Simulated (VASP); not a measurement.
# HfMg3 (P1) in VASP: single point with PBE

Aim: the single point of HfMg3 with PBE.

All numbers are computed with VASP 6.6.1; they aren't measurements. Logs are shortened: lines on timing, memory, paths and dates and some standing lists are left out, and cuts for length are marked.

## Step 1: The cell of the first run

The typed cell holds 8 atoms: a = 6.310 Å, b = 6.310 Å, c = 5.031 Å, α = 90.00°, β = 90.00°, γ = 120.00°.

## Step 2: Single point, PBE (atoms moved at random)

File INCAR:

```
SYSTEM = HfMg3
ALGO     = Fast           ! electronic algorithm
EDIFF    = 1E-7           ! SCF threshold, eV
ENCUT    = 520            ! plane-wave cutoff, eV
GGA      = PE             ! functional
ISIF     = 2              ! what is computed and relaxed
ISMEAR   = -1             ! smearing method
LASPH    = .TRUE.         ! aspherical terms in the spheres
LCHARG   = .FALSE.        ! write CHGCAR
LREAL    = .FALSE.        ! projectors in reciprocal space
LWAVE    = .FALSE.        ! write WAVECAR
NBANDS   = 26             ! bands
NELM     = 100            ! most SCF steps
PREC     = Accurate       ! precision mode
SIGMA    = 0.05           ! smearing width, eV
```

File KPOINTS:

```
k-points
0
G
  5 5 5
  0 0 0
```

File POSCAR:

```
HfMg3
1.0
    6.3099740947      0.0000000000      0.0000000000
   -3.1549870474      5.4645978633      0.0000000000
    0.0000000000      0.0000000000      5.0310200000
Hf Mg
2 6
Direct
    0.6643760000      0.3428250000      0.2415990000
    0.3355170000      0.6671310000      0.7479940000
    0.6644190000      0.8297030000      0.2511690000
    0.1773060000      0.8276310000      0.2588890000
    0.1726320000      0.3423070000      0.2627210000
    0.8407800000      0.6727430000      0.7489740000
    0.8371700000      0.1694440000      0.7563070000
    0.3398090000      0.1754050000      0.7641580000
```

Potentials or basis: VASP PAW PBE potentials, release 64 (Hf_pv, Mg).

The run is started by

```bash
cat potpaw_PBE.64/Hf_pv/POTCAR potpaw_PBE.64/Mg/POTCAR > POTCAR
mpirun -np 1 vasp_std > vasp.out
```

OUTCAR:

```text
SYSTEM = HfMg3
   EDIFF = 1E-7
   ENCUT = 520
   GGA = PE
   ISIF = 2
   ISMEAR = -1
   LASPH = .TRUE.
   LREAL = .FALSE.
   NELM = 100
   PREC = Accurate

 ion  position               nearest neighbor table
   1  0.664  0.343  0.242-   8 2.99   6 3.07   3 3.07   7 3.09   5 3.10   6 3.13   4 3.15   4 3.17
                             8 3.17   7 3.21   5 3.21   3 3.24
   2  0.336  0.667  0.748-   4 3.01   5 3.02   3 3.08   3 3.10   4 3.10   8 3.12   5 3.14   6 3.14
                             7 3.14   7 3.17   6 3.17   8 3.19
   3  0.664  0.830  0.251-   4 3.07   1 3.07   2 3.08   5 3.09   6 3.10   2 3.10   7 3.11   6 3.12
                             7 3.15   5 3.22   1 3.24   4 3.24
   4  0.177  0.828  0.259-   2 3.01   5 3.05   3 3.07   6 3.08   2 3.10   8 3.13   1 3.15   6 3.16
                             1 3.17   8 3.17   3 3.24   5 3.26
   5  0.173  0.342  0.263-   2 3.02   4 3.05   7 3.09   3 3.09   8 3.10   1 3.10   8 3.11   7 3.14
                             2 3.14   1 3.21   3 3.22   4 3.26
   6  0.841  0.673  0.749-   1 3.07   4 3.08   3 3.10   3 3.12   1 3.13   2 3.14   7 3.15   8 3.15
                             4 3.16   8 3.16   7 3.16   2 3.17
   7  0.837  0.169  0.756-   5 3.09   1 3.09   3 3.11   5 3.14   2 3.14   6 3.15   3 3.15   8 3.15
                             8 3.16   6 3.16   2 3.17   1 3.21
   8  0.340  0.175  0.764-   1 2.99   5 3.10   5 3.11   2 3.12   4 3.13   6 3.15   7 3.15   7 3.16
                             6 3.16   1 3.17   4 3.17   2 3.19

  LATTYP: Found a hexagonal cell.
 ALAT       =     6.3099740947
 C/A-ratio  =     0.7973123066

  Lattice vectors:

 A1 = (   6.3099740947,   0.0000000000,   0.0000000000)
 A2 = (  -3.1549870474,   5.4645978633,   0.0000000000)
 A3 = (   0.0000000000,   0.0000000000,   5.0310200000)

Analysis of symmetry for initial positions (statically):
=====================================================================
 Subroutine PRICEL returns:
 Original cell was already a primitive cell.

 Routine SETGRP: Setting up the symmetry group for a
 hexagonal supercell.

 Subroutine GETGRP returns: Found  1 space group operations
 (whereof  1 operations were pure point group operations)
 out of a pool of 24 trial point group operations.

The static configuration has the point symmetry C_1 .

Analysis of symmetry for dynamics (positions and initial velocities):
=====================================================================
 Subroutine PRICEL returns:
 Original cell was already a primitive cell.

 Routine SETGRP: Setting up the symmetry group for a
 hexagonal supercell.

 Subroutine GETGRP returns: Found  1 space group operations
 (whereof  1 operations were pure point group operations)
 out of a pool of 24 trial point group operations.

The dynamic configuration has the point symmetry C_1 .

 Subroutine INISYM returns: Found  1 space group operations
 (whereof  1 operations are pure point group operations),
 and found     1 'primitive' translations

----------------------------------------------------------------------------------------

                                     Primitive cell

  volume of cell :     173.4770

  direct lattice vectors                    reciprocal lattice vectors
     6.309974095  0.000000000  0.000000000     0.158479256  0.091498041  0.000000000
    -3.154987047  5.464597863  0.000000000     0.000000000  0.182996082  0.000000000
     0.000000000  0.000000000  5.031020000     0.000000000  0.000000000  0.198766850

  length of vectors
     6.309974095  6.309974095  5.031020000     0.182996082  0.182996082  0.198766850

  position of ions in fractional coordinates (direct lattice)
     0.664376000  0.342825000  0.241599000
     0.335517000  0.667131000  0.747994000
     0.664419000  0.829703000  0.251169000
     0.177306000  0.827631000  0.258889000
     0.172632000  0.342307000  0.262721000
     0.840780000  0.672743000  0.748974000
     0.837170000  0.169444000  0.756307000
     0.339809000  0.175405000  0.764158000

  ion indices of the primitive-cell ions
   primitive index   ion index
                 1           1
                 2           2
                 3           3
                 4           4
                 5           5
                 6           6
                 7           7
                 8           8

----------------------------------------------------------------------------------------

 KPOINTS: k-points

Automatic generation of k-mesh.
 Grid dimensions read from file:
 generate k-points for:    5    5    5

 Generating k-lattice:

  Cartesian coordinates                     Fractional coordinates (reciprocal lattice)
     0.031695851  0.018299608  0.000000000     0.200000000  0.000000000  0.000000000
     0.000000000  0.036599216  0.000000000     0.000000000  0.200000000  0.000000000
     0.000000000  0.000000000  0.039753370     0.000000000  0.000000000  0.200000000

  Length of vectors
     0.036599216  0.036599216  0.039753370

  Shift w.r.t. Gamma in fractional coordinates (k-lattice)
     0.000000000  0.000000000  0.000000000

 Subroutine IBZKPT returns following result:
 ===========================================

 Found     63 irreducible k-points:

 Following reciprocal coordinates:
            Coordinates               Weight
  0.000000  0.000000  0.000000      1.000000
  0.200000 -0.000000  0.000000      2.000000
  0.000000  0.200000  0.000000      2.000000
 -0.200000  0.200000  0.000000      2.000000
  0.400000  0.000000  0.000000      2.000000
  0.000000  0.400000  0.000000      2.000000
[... 16 lines left out ...]
 -0.400000  0.400000  0.200000      2.000000
 -0.400000  0.000000  0.200000      2.000000
 [... further k-points ...]
   k-points           NKPTS =     63   k-points in BZ     NKDIM =     63   number of bands    NBANDS=     26
   number of dos      NEDOS =    301   number of ions     NIONS =      8
   total plane-waves  NPLWV =  92160
   dimension x,y,z NGX =    48 NGY =   48 NGZ =   40
   dimension x,y,z NGXF=    96 NGYF=   96 NGZF=   80
   ions per type =               2   6
   NGX,Y,Z   is equivalent  to a cutoff of  12.65, 12.65, 13.22 a.u.
   NGXF,Y,Z  is equivalent  to a cutoff of  25.29, 25.29, 26.44 a.u.
 SYSTEM =  HfMg3
   PREC   = accura    normal or accurate (medium, high low for compatibility)
   ISTART =      0    job   : 0-new  1-cont  2-samecut
   ICHARG =      2    charge: 1-file 2-atom 10-const
   ISPIN  =      1    spin polarized calculation?
   LNONCOLLINEAR =      F non collinear calculations
   LSORBIT =      F    spin-orbit coupling
   LASPH  =      T    aspherical Exc in radial PAW
   ENCUT  =  520.0 eV  38.22 Ry    6.18 a.u.  11.73 11.73  9.35*2*pi/ulx,y,z
   NELM   =    100;   NELMIN=  2; NELMDL= -5     # of ELM steps
   EDIFF  = 0.1E-06   stopping-criterion for ELM
   LREAL  =      F    real-space projection
   EDIFFG = 0.1E-05   stopping-criterion for IOM
   NSW    =      0    number of steps for IOM
   IBRION =     -1    ionic relax: 0-MD 1-quasi-New 2-CG
   NFREE  =      0    steps in history (QN), initial steepest desc. (CG)
   ISIF   =      2    stress and relaxation
   ISYM   =      2    0-nonsym 1-usesym 2-fastsym
   POTIM  = 0.5000    time-step for ionic-motion
   TEBEG  =    0.0;   TEEND  =   0.0 temperature during run
   PSTRESS=    0.0 pullay stress
   NELECT =      32.0000    total number of electrons
   NUPDOWN=      -1.0000    fix difference up-down
   EMIN   =  10.00;   EMAX   =-10.00  energy-range for DOS
   EFERMI =   0.00;   METHOD = LEGACY
   ISMEAR =    -1;   SIGMA  =   0.05  broadening in eV -4-tet -1-fermi 0-gaus
   EFERMI_NEDOS =   21; number of points for ismear=-14 and -15
   IALGO  =     68    algorithm
   IMIX   =      4    mixing-type and parameters
     AMIX     =   0.40;   BMIX     =  1.00
     AMIX_MAG =   1.60;   BMIX_MAG =  1.00
  volume/ion in A,a.u.               =      21.68       146.34
  Fermi-wavevector in a.u.,A,eV,Ry     =   0.931918  1.761069 11.816259  0.868471
  Thomas-Fermi vector in A             =   2.058461
   LORBIT       =      0    0 simple, 1 ext, 2 COOP (PROOUT), +10 PAW based schemes
   GGA     = PE    functional components
   LHFCALC =     F    Hartree Fock is set to
   AEXX    =    0.0000 exact exchange contribution
   IVDW    =     0    specifies the selected vdW correction
   LEPSILON=     F    determine dielectric tensor
   LRPA    =     F    only Hartree local field effects (RPA)
 non-spin polarized calculation
 RMM-DIIS sequential band-by-band and
  energy-cutoff  :      520.00
  volume of cell :      173.48
 maximum number of plane-waves:      4696
   NGX = 23   NGY = 23   NGZ = 19

 number of electron      31.9999999 magnetization

 Free energy of the ion-electron system (eV)
  ---------------------------------------------------
  ext. energy  EPLUGINS =         0.00000000
  ---------------------------------------------------
  free energy    TOTEN  =       -27.66788243 eV

  energy without entropy =      -27.63244723  energy(sigma->0) =      -27.65016483

 E-fermi :   3.1421     XC(G=0):  -9.3974

 val. band max:        3.1334535003   @ k =   0.0000  -0.4000   0.4000
 cond. band min:       3.1606084669   @ k =   0.4000  -0.4000   0.4000
 fundamental gap:      0.0271549666
 Fermi energy:         3.1420628458

 k-point     1 :       0.0000    0.0000    0.0000
  band No.  band energies     occupation
      1     -28.0351      2.00000
      2     -27.9937      2.00000
      3     -27.9736      2.00000
      4     -27.9716      2.00000
      5     -27.9317      2.00000
      6     -27.9293      2.00000
[... 18 lines left out ...]
     25       6.9865      0.00000
     26       7.2745      0.00000

 k-point     2 :       0.2000   -0.0000    0.0000
  band No.  band energies     occupation
      1     -28.0350      2.00000
      2     -27.9938      2.00000
      3     -27.9736      2.00000
      4     -27.9717      2.00000
      5     -27.9319      2.00000
      6     -27.9293      2.00000
[... 18 lines left out ...]
     25       6.6070      0.00000
     26       7.3749      0.00000

 k-point     3 :       0.0000    0.2000    0.0000
  band No.  band energies     occupation
      1     -28.0350      2.00000
      2     -27.9938      2.00000
      3     -27.9737      2.00000
      4     -27.9716      2.00000
      5     -27.9318      2.00000
      6     -27.9293      2.00000
[... 18 lines left out ...]
     25       6.6186      0.00000
     26       7.2817      0.00000

 k-point     4 :      -0.2000    0.2000    0.0000
  band No.  band energies     occupation
      1     -28.0349      2.00000
      2     -27.9938      2.00000
      3     -27.9737      2.00000
      4     -27.9716      2.00000
      5     -27.9317      2.00000
      6     -27.9295      2.00000
[... 18 lines left out ...]
     25       6.5637      0.00000
     26       7.2321      0.00000
[... 496 lines left out ...]
      1     -28.0355      2.00000
      2     -27.9952      2.00000
      3     -27.9735      2.00000
      4     -27.9712      2.00000
      5     -27.9320      2.00000
      6     -27.9296      2.00000
[... 18 lines left out ...]
     25       6.3707      0.00000
     26       7.1315      0.00000

 k-point    23 :      -0.4000    0.4000    0.2000
  band No.  band energies     occupation
      1     -28.0355      2.00000
      2     -27.9953      2.00000
      3     -27.9736      2.00000
      4     -27.9710      2.00000
      5     -27.9317      2.00000
      6     -27.9298      2.00000
[... 18 lines left out ...]
     25       6.3003      0.00000
     26       7.1106      0.00000

 k-point    24 :      -0.4000    0.0000    0.2000
  band No.  band energies     occupation
      1     -28.0355      2.00000
      2     -27.9953      2.00000
      3     -27.9732      2.00000
      4     -27.9714      2.00000
      5     -27.9321      2.00000
      6     -27.9294      2.00000
[... 18 lines left out ...]
     25       6.3661      0.00000
     26       7.1213      0.00000

 [... further k-points ...]

------------------------ aborting loop because EDIFF is reached ----------------------------------------

  FORCE on cell =-STRESS in cart. coord.  units (eV):
  Direction    XX          YY          ZZ          XY          YZ          ZX
  --------------------------------------------------------------------------------------
  -------------------------------------------------------------------------------------
  Total        0.2498234      0.2760725      0.2527060      0.0697832      0.2519530      0.2193760
  in kB        2.3072885      2.5497165      2.3339114      0.6444954      2.3269570      2.0260862
  external PRESSURE =       2.3969721 kB  Pullay stress =       0.0000000 kB

 VOLUME and BASIS-vectors are now :
 -----------------------------------------------------------------------------
  energy-cutoff  :      520.00
  volume of cell :      173.48
      direct lattice vectors                 reciprocal lattice vectors
     6.309974095  0.000000000  0.000000000     0.158479256  0.091498041  0.000000000
    -3.154987047  5.464597863  0.000000000     0.000000000  0.182996082  0.000000000
     0.000000000  0.000000000  5.031020000     0.000000000  0.000000000  0.198766850

 POSITION                                       TOTAL-FORCE (eV/Angst)
 -----------------------------------------------------------------------------------
      3.11059      1.87340      1.21549         0.386870     -0.199257      0.493623
      0.01231      3.64560      3.76317         0.151716      0.077131      0.371652
      1.57476      4.53399      1.26364         0.016979      0.266944     -0.025952
     -1.49237      4.52267      1.30248        -0.278428      0.232113     -0.176961
      0.00933      1.87057      1.32175        -0.110393     -0.215457     -0.208257
      3.18280      3.67627      3.76810        -0.027761     -0.069895     -0.017013
      4.74793      0.92594      3.80500        -0.171280      0.058208     -0.129055
      1.59079      0.95852      3.84449         0.032297     -0.149787     -0.308037
 -----------------------------------------------------------------------------------
    total drift:                                0.000047     -0.000001      0.000040

  FREE ENERGIE OF THE ION-ELECTRON SYSTEM (eV)
  ---------------------------------------------------
  free  energy   TOTEN  =       -27.6678824301 eV

  energy  without entropy=      -27.6324472295  energy(sigma->0) =      -27.65016483
```

It took 3.3 min on 1 thread of Intel Xeon 6975P-C (Granite Rapids), shared host; peak memory 0.45 GiB.

What came out:

```
Free energy            : -27.6679 eV
Pressure               : 0.2 GPa
Largest force          : 0.658 eV/Å
Band gap on the k mesh : zero (bands 16 and 17 overlap by 0.54 eV)
```

Forces in eV/Å, atoms in the order of the input:
```
Hf   0.387 -0.199  0.494
Hf   0.152  0.077  0.372
Mg   0.017  0.267 -0.026
Mg  -0.278  0.232 -0.177
Mg  -0.110 -0.215 -0.208
Mg  -0.028 -0.070 -0.017
Mg  -0.171  0.058 -0.129
Mg   0.032 -0.150 -0.308
```

Levels at points of the mesh, in eV from the Fermi level:
| k point | band 14 | band 15 | band 16 | band 17 | band 18 | band 19 |
| --- | --- | --- | --- | --- | --- | --- |
| (0.00, 0.00, 0.00) | -0.99 | -0.85 | -0.22 | -0.13 | 0.71 | 0.88 |

Caveat: the cell differs from its parent crystal (atoms moved at random); spin-orbit coupling is left out, which moves the levels of the heavy elements.
